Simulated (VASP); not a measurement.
# Si9O16 (a cell with a defect) in VASP: single point with LDA

Aim: the single point of Si9O16 (a cell with a defect) with LDA.

Program: VASP 6.6.1. These are calculated values, not measurements. Logs are shortened: lines on timing, memory, paths and dates and some standing lists are left out, and cuts for length are marked.

## Step 1: The cell of the first run

The cell holds a defect, 25 atoms: a = 5.911 Å, b = 5.911 Å, c = 5.334 Å, α = 90.00°, β = 90.00°, γ = 90.00°.

## Step 2: Single point, LDA

The input, INCAR:

```
PREC = Accurate
ENCUT = 1000
EDIFF = 1E-6
ISMEAR = -1
SIGMA = 0.05
LREAL = Auto
LASPH = True
NELM = 120
ALGO = Normal
ISIF = 2
LWAVE = False
LCHARG = False
NBANDS = 84
GGA_COMPAT = False
```

The input, KPOINTS:

```
Automatic mesh
0
Gamma
  2 2 2
```

The input, POSCAR:

```
Si9O16
1.0
   -4.1797000000     -4.1797000000      0.0000000000
    4.1797000000     -4.1797000000      0.0000000000
    0.0000000000      0.0000000000      5.3338000000
Si O
9 16
Direct
    0.5062373110      0.5241391508     -0.0054683393
    0.0169034200      0.5093574799      0.2486715611
    0.5240462815      0.5136171123      0.4936709061
    0.0158629954      0.5059027945      0.7160873695
   -0.0934089563     -0.1314029864     -0.0213509702
    0.5091007002      0.0023621480      0.2706014726
    0.0033338458      0.0217384830      0.4828885207
    0.4817747159      0.0426092387      0.7530755635
    0.1681257464      0.1039832889      0.9709697324
    0.2036846635      0.5166218417     -0.0151631795
    0.0306253649      0.2215338067      0.2391974004
    0.8278770659      0.5450954594     -0.0176756208
   -0.0403673288      0.7992895539      0.2747079784
    0.2185239752      0.5251605572      0.4837854867
    0.0084299255      0.2262377791      0.7173525339
    0.8185675557      0.4809555686      0.4813788770
   -0.0233921395      0.7917358226      0.6906300872
    0.6717308547      0.0139513264     -0.0012545140
    0.5547419289      0.6923241005      0.2573884218
    0.3002710977     -0.0973688852      0.1190915737
    0.5028520053      0.3146699595      0.2343400346
    0.6981879504      0.0338180252      0.5029974194
    0.5125963861      0.7177345776      0.7442460447
    0.3061677956      0.0200168218      0.5044766104
    0.5304414392      0.3393844752      0.7441630294
```

Potentials or basis: VASP PAW LDA potentials, release 64 (Si, O_h).

Run with:

```bash
$ cat potpaw_LDA.64/Si/POTCAR potpaw_LDA.64/O_h/POTCAR > POTCAR
$ mpirun -np 1 vasp_std > vasp.out
```

OUTCAR:

```text
PREC = Accurate
   ENCUT = 1000
   EDIFF = 1E-6
   ISMEAR = -1
   LREAL = Auto
   LASPH = True
   NELM = 120
   ISIF = 2

 ion  position               nearest neighbor table
   1  0.506  0.524  0.995-  25 1.73  19 1.74  23 1.76  21 1.78  10 1.79  12 1.91   3 2.67   3 2.67
                             5 3.12   8 3.13
   2  0.017  0.509  0.249-  11 1.70  16 1.72  14 1.73  13 1.75  10 1.79  12 1.82   4 2.49   5 2.65
                             4 2.84   9 2.96   7 3.14
   3  0.524  0.514  0.494-  19 1.65  25 1.69  16 1.75  23 1.80  14 1.81  21 1.82   1 2.67   1 2.67
                             8 3.12   6 3.13   4 3.14
   4  0.016  0.506  0.716-  15 1.65  17 1.71  16 1.72  14 1.73  10 1.81  12 1.82   2 2.49   5 2.64
                             2 2.84   9 2.88   7 3.12   3 3.14
   5  0.907  0.869  0.979-  18 1.64  17 1.65  13 1.66  12 1.97   9 2.08   4 2.64   2 2.65   7 2.85
                             7 2.89   6 2.93   8 2.97   1 3.12
   6  0.509  0.002  0.271-  20 1.59  22 1.68  24 1.73  18 1.74  19 1.85  21 1.86   8 2.59   9 2.64
                             8 2.78   5 2.93   3 3.13   7 3.14
   7  0.003  0.022  0.483-  15 1.74  13 1.74  17 1.76  11 1.76  24 1.79  22 1.81   9 2.82   5 2.85
                             5 2.89   9 2.94   4 3.12   6 3.14   2 3.14
   8  0.482  0.043  0.753-  24 1.69  18 1.73  25 1.78  22 1.85  23 1.93   9 2.22   6 2.59   6 2.78
                             5 2.97   3 3.12   1 3.13
   9  0.168  0.104  0.971-  20 1.63  11 1.79  15 1.80   5 2.08   8 2.22   6 2.64   7 2.82   4 2.88
                             7 2.94   2 2.96
  10  0.204  0.517  0.985-   2 1.79   1 1.79   4 1.81
  11  0.031  0.222  0.239-   2 1.70   7 1.76   9 1.79
  12  0.828  0.545  0.982-   4 1.82   2 1.82   1 1.91   5 1.97
  13  0.960  0.799  0.275-   5 1.66   7 1.74   2 1.75
  14  0.219  0.525  0.484-   4 1.73   2 1.73   3 1.81
  15  0.008  0.226  0.717-   4 1.65   7 1.74   9 1.80
  16  0.819  0.481  0.481-   2 1.72   4 1.72   3 1.75
  17  0.977  0.792  0.691-   5 1.65   4 1.71   7 1.76
  18  0.672  0.014  0.999-   5 1.64   8 1.73   6 1.74
  19  0.555  0.692  0.257-   3 1.65   1 1.74   6 1.85
  20  0.300  0.903  0.119-   6 1.59   9 1.63
  21  0.503  0.315  0.234-   1 1.78   3 1.82   6 1.86
  22  0.698  0.034  0.503-   6 1.68   7 1.81   8 1.85
  23  0.513  0.718  0.744-   1 1.76   3 1.80   8 1.93
  24  0.306  0.020  0.504-   8 1.69   6 1.73   7 1.79
  25  0.530  0.339  0.744-   3 1.69   1 1.73   8 1.78

  LATTYP: Found a simple tetragonal cell.
 ALAT       =     5.9109884267
 C/A-ratio  =     0.9023533147

  Lattice vectors:

 A1 = (  -4.1797000000,  -4.1797000000,   0.0000000000)
 A2 = (   4.1797000000,  -4.1797000000,   0.0000000000)
 A3 = (   0.0000000000,   0.0000000000,   5.3338000000)

Analysis of symmetry for initial positions (statically):
=====================================================================
 Subroutine PRICEL returns:
 Original cell was already a primitive cell.

 Routine SETGRP: Setting up the symmetry group for a
 simple tetragonal supercell.

 Subroutine GETGRP returns: Found  1 space group operations
 (whereof  1 operations were pure point group operations)
 out of a pool of 16 trial point group operations.

The static configuration has the point symmetry C_1 .

Analysis of symmetry for dynamics (positions and initial velocities):
=====================================================================
 Subroutine PRICEL returns:
 Original cell was already a primitive cell.

 Routine SETGRP: Setting up the symmetry group for a
 simple tetragonal supercell.

 Subroutine GETGRP returns: Found  1 space group operations
 (whereof  1 operations were pure point group operations)
 out of a pool of 16 trial point group operations.

The dynamic configuration has the point symmetry C_1 .

 Subroutine INISYM returns: Found  1 space group operations
 (whereof  1 operations are pure point group operations),
 and found     1 'primitive' translations

----------------------------------------------------------------------------------------

                                     Primitive cell

  volume of cell :     186.3618

  direct lattice vectors                    reciprocal lattice vectors
    -4.179700000 -4.179700000  0.000000000    -0.119625810 -0.119625810  0.000000000
     4.179700000 -4.179700000  0.000000000     0.119625810 -0.119625810  0.000000000
     0.000000000  0.000000000  5.333800000     0.000000000  0.000000000  0.187483595

  length of vectors
     5.910988427  5.910988427  5.333800000     0.169176444  0.169176444  0.187483595

  position of ions in fractional coordinates (direct lattice)
     0.506237311  0.524139151  0.994531661
     0.016903420  0.509357480  0.248671561
     0.524046281  0.513617112  0.493670906
     0.015862995  0.505902795  0.716087370
     0.906591044  0.868597014  0.978649030
     0.509100700  0.002362148  0.270601473
[... 17 lines left out ...]
     0.306167796  0.020016822  0.504476610
     0.530441439  0.339384475  0.744163029

  ion indices of the primitive-cell ions
   primitive index   ion index
                 1           1
                 2           2
                 3           3
                 4           4
                 5           5
                 6           6
[... 17 lines left out ...]
                24          24
                25          25

----------------------------------------------------------------------------------------

 KPOINTS: Automatic mesh

Automatic generation of k-mesh.
 Grid dimensions read from file:
 generate k-points for:    2    2    2

 Generating k-lattice:

  Cartesian coordinates                     Fractional coordinates (reciprocal lattice)
    -0.059812905 -0.059812905  0.000000000     0.500000000  0.000000000  0.000000000
     0.059812905 -0.059812905  0.000000000     0.000000000  0.500000000  0.000000000
     0.000000000  0.000000000  0.093741798     0.000000000  0.000000000  0.500000000

  Length of vectors
     0.084588222  0.084588222  0.093741798

  Shift w.r.t. Gamma in fractional coordinates (k-lattice)
     0.000000000  0.000000000  0.000000000

 Subroutine IBZKPT returns following result:
 ===========================================

 Found      8 irreducible k-points:

 Following reciprocal coordinates:
            Coordinates               Weight
  0.000000  0.000000  0.000000      1.000000
  0.500000  0.000000  0.000000      1.000000
  0.000000  0.500000  0.000000      1.000000
  0.500000  0.500000  0.000000      1.000000
  0.000000  0.000000  0.500000      1.000000
  0.500000  0.000000  0.500000      1.000000
  0.000000  0.500000  0.500000      1.000000
  0.500000  0.500000  0.500000      1.000000
   k-points           NKPTS =      8   k-points in BZ     NKDIM =      8   number of bands    NBANDS=     84
   number of dos      NEDOS =    301   number of ions     NIONS =     25
   total plane-waves  NPLWV = 229376
   dimension x,y,z NGX =    64 NGY =   64 NGZ =   56
   dimension x,y,z NGXF=   128 NGYF=  128 NGZF=  112
   ions per type =               9  16
   NGX,Y,Z   is equivalent  to a cutoff of  18.00, 18.00, 17.45 a.u.
   NGXF,Y,Z  is equivalent  to a cutoff of  36.00, 36.00, 34.91 a.u.
 SYSTEM =  unknown system
   PREC   = accura    normal or accurate (medium, high low for compatibility)
   ISTART =      0    job   : 0-new  1-cont  2-samecut
   ICHARG =      2    charge: 1-file 2-atom 10-const
   ISPIN  =      1    spin polarized calculation?
   LNONCOLLINEAR =      F non collinear calculations
   LSORBIT =      F    spin-orbit coupling
   LASPH  =      T    aspherical Exc in radial PAW
   ENCUT  = 1000.0 eV  73.50 Ry    8.57 a.u.  15.24 15.24 13.75*2*pi/ulx,y,z
   NELM   =    120;   NELMIN=  2; NELMDL= -5     # of ELM steps
   EDIFF  = 0.1E-05   stopping-criterion for ELM
   LREAL  =      T    real-space projection
   EDIFFG = 0.1E-04   stopping-criterion for IOM
   NSW    =      0    number of steps for IOM
   IBRION =     -1    ionic relax: 0-MD 1-quasi-New 2-CG
   NFREE  =      0    steps in history (QN), initial steepest desc. (CG)
   ISIF   =      2    stress and relaxation
   ISYM   =      2    0-nonsym 1-usesym 2-fastsym
   POTIM  = 0.5000    time-step for ionic-motion
   TEBEG  =    0.0;   TEEND  =   0.0 temperature during run
   PSTRESS=    0.0 pullay stress
   NELECT =     132.0000    total number of electrons
   NUPDOWN=      -1.0000    fix difference up-down
   EMIN   =  10.00;   EMAX   =-10.00  energy-range for DOS
   EFERMI =   0.00;   METHOD = LEGACY
   ISMEAR =    -1;   SIGMA  =   0.05  broadening in eV -4-tet -1-fermi 0-gaus
   EFERMI_NEDOS =   21; number of points for ismear=-14 and -15
   IALGO  =     38    algorithm
   IMIX   =      4    mixing-type and parameters
     AMIX     =   0.40;   BMIX     =  1.00
     AMIX_MAG =   1.60;   BMIX_MAG =  1.00
  volume/ion in A,a.u.               =       7.45        50.31
  Fermi-wavevector in a.u.,A,eV,Ry     =   1.459309  2.757693 28.974719  2.129582
  Thomas-Fermi vector in A             =   2.575891
   LORBIT       =      0    0 simple, 1 ext, 2 COOP (PROOUT), +10 PAW based schemes
   GGA     = CA    functional components
   LHFCALC =     F    Hartree Fock is set to
   AEXX    =    0.0000 exact exchange contribution
   IVDW    =     0    specifies the selected vdW correction
   LEPSILON=     F    determine dielectric tensor
   LRPA    =     F    only Hartree local field effects (RPA)
 non-spin polarized calculation
  energy-cutoff  :     1000.00
  volume of cell :      186.36
 maximum number of plane-waves:     13431
 NGX is ok and might be reduce to    64

 number of electron     131.9999997 magnetization

 Free energy of the ion-electron system (eV)
  ---------------------------------------------------
  ext. energy  EPLUGINS =         0.00000000
  ---------------------------------------------------
  free energy    TOTEN  =      -201.31462291 eV

  energy without entropy =     -201.31462291  energy(sigma->0) =     -201.31462291

 E-fermi :  13.7168     XC(G=0): -13.0098

 val. band max:       12.4880187830   @ k =   0.5000   0.0000   0.5000
 cond. band min:      15.2150803408   @ k =   0.0000   0.0000   0.0000
 fundamental gap:      2.7270615579
 Fermi energy:        13.7168022193

 k-point     1 :       0.0000    0.0000    0.0000
  band No.  band energies     occupation
      1     -13.2508      2.00000
      2     -11.4260      2.00000
      3     -10.9536      2.00000
      4     -10.7817      2.00000
      5     -10.3264      2.00000
      6     -10.2330      2.00000
[... 70 lines left out ...]
     77      18.8299      0.00000
     78      19.0487      0.00000

 k-point     2 :       0.5000    0.0000    0.0000
  band No.  band energies     occupation
      1     -12.8752      2.00000
      2     -12.2366      2.00000
      3     -10.6976      2.00000
      4     -10.5607      2.00000
      5     -10.3915      2.00000
      6     -10.2248      2.00000
[... 70 lines left out ...]
     77      19.0489      0.00000
     78      19.4086      0.00000
[... 403 lines left out ...]
     77      19.3604      0.00000
     78      19.4112      0.00000

 k-point     8 :       0.5000    0.5000    0.5000
  band No.  band energies     occupation
      1     -11.9795      2.00000
      2     -11.6680      2.00000
      3     -11.2335      2.00000
      4     -11.1800      2.00000
      5     -11.0384      2.00000
      6     -10.8614      2.00000
[... 70 lines left out ...]
     77      19.2155      0.00000
     78      19.2647      0.00000
 [bands above 78 left out]

------------------------ aborting loop because EDIFF is reached ----------------------------------------

  FORCE on cell =-STRESS in cart. coord.  units (eV):
  Direction    XX          YY          ZZ          XY          YZ          ZX
  --------------------------------------------------------------------------------------
  -------------------------------------------------------------------------------------
  Total       36.3919239     30.7519146     48.8030880      1.0402973      0.4966095    -10.7036795
  in kB      312.8662044    264.3782948    419.5666307      8.9435742      4.2694176    -92.0209542
  external PRESSURE =     332.2703767 kB  Pullay stress =       0.0000000 kB

 VOLUME and BASIS-vectors are now :
 -----------------------------------------------------------------------------
  energy-cutoff  :     1000.00
  volume of cell :      186.36
      direct lattice vectors                 reciprocal lattice vectors
    -4.179700000 -4.179700000  0.000000000    -0.119625810 -0.119625810  0.000000000
     4.179700000 -4.179700000  0.000000000     0.119625810 -0.119625810  0.000000000
     0.000000000  0.000000000  5.333800000     0.000000000  0.000000000  0.187483595

 POSITION                                       TOTAL-FORCE (eV/Angst)
 -----------------------------------------------------------------------------------
      0.07482     -4.30666      5.30463         0.003223     -0.003143      0.015654
      2.05831     -2.19961      1.32636         0.003182     -0.005562     -0.012529
     -0.04359     -4.33712      2.63314         0.015530     -0.007689     -0.002935
      2.04822     -2.18082      3.81947         0.004923     -0.014840      0.027418
     -0.15880     -7.41975      5.21992         0.007968     -0.065031     -0.008666
     -2.11802     -2.13776      1.44333        -0.020677     -0.046384      0.013724
[... 17 lines left out ...]
     -1.19603     -1.36335      2.69078         0.011964      0.023578     -0.001019
     -0.79856     -3.63561      3.96922        -0.016531      0.010281      0.000970
 -----------------------------------------------------------------------------------
    total drift:                                0.003989     -0.029273      0.004874

  FREE ENERGIE OF THE ION-ELECTRON SYSTEM (eV)
  ---------------------------------------------------
  free  energy   TOTEN  =      -201.3146229063 eV

  energy  without entropy=     -201.3146229063  energy(sigma->0) =     -201.31462291
```

Wall time 7.3 min (1 thread of Intel Xeon Platinum 8488C (Sapphire Rapids), shared host); peak memory 0.49 GiB.

What came out:

| Quantity | Value |
| --- | --- |
| Free energy | -201.3146 eV |
| Pressure | 33.2 GPa |
| Largest force | 0.068 eV/Å |
| Band gap on the k mesh | 2.73 eV |

Forces on the atoms (eV/Å):
```
Si   0.003 -0.003  0.016
Si   0.003 -0.006 -0.013
Si   0.016 -0.008 -0.003
Si   0.005 -0.015  0.027
Si   0.008 -0.065 -0.009
Si  -0.021 -0.046  0.014
Si  -0.002  0.005 -0.001
Si  -0.012  0.008  0.032
Si   0.019  0.011 -0.022
O    0.005  0.001 -0.004
O   -0.004  0.005 -0.020
O    0.003  0.011 -0.003
O   -0.007  0.022  0.036
O   -0.028 -0.041 -0.001
O    0.012  0.008  0.012
O    0.015  0.040  0.001
O   -0.010  0.024 -0.052
O    0.026  0.000  0.000
O    0.010 -0.028 -0.012
O   -0.045  0.051  0.005
O   -0.017  0.025 -0.003
O   -0.006 -0.006  0.012
O    0.030 -0.027 -0.013
O    0.012  0.024 -0.001
O   -0.017  0.010  0.001
```

Caveat: the k points lie up to 0.59 Å⁻¹ apart.
